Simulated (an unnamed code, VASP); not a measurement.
## Ir: VASP beside the unnamed code

```
CELL_PARAMETERS angstrom
2.70500 0.00000 0.00000
-1.35250 2.34260 0.00000
0.00000 0.00000 4.38785
ATOMIC_POSITIONS crystal
Ir 0.66667 0.33333 0.75000
Ir 0.33333 0.66667 0.25000
```

Alike in both runs: functional LDA; k mesh 14 × 14 × 8; no spin polarisation.

The unnamed code relaxed the structure, and its values are those at the end. VASP's run is a single point on that final structure, the one shown.

|  | VASP | unnamed code |
| --- | --- | --- |
| version | VASP 6.6.1 | unnamed code |
| potentials or method | VASP PAW LDA potentials, release 64 (Ir), cutoff 520 eV | plane waves, PAW |
| occupations | methfessel-paxton of order 1, width 0.1 eV | cold |
| valence electrons in the cell | 18 | 34 |

```tsv
	VASP	unnamed code	unnamed code less VASP
pressure (GPa)	2.6	0.0	-2.58
```

LDA's correlation is that of Perdew and Zunger in VASP and of Perdew and Wang (1992) in the unnamed code. VASP's potentials hold 18 valence electrons a cell and the unnamed code's 34, so a difference there can come from the potentials and not from the codes.

Spin-orbit coupling is off throughout.
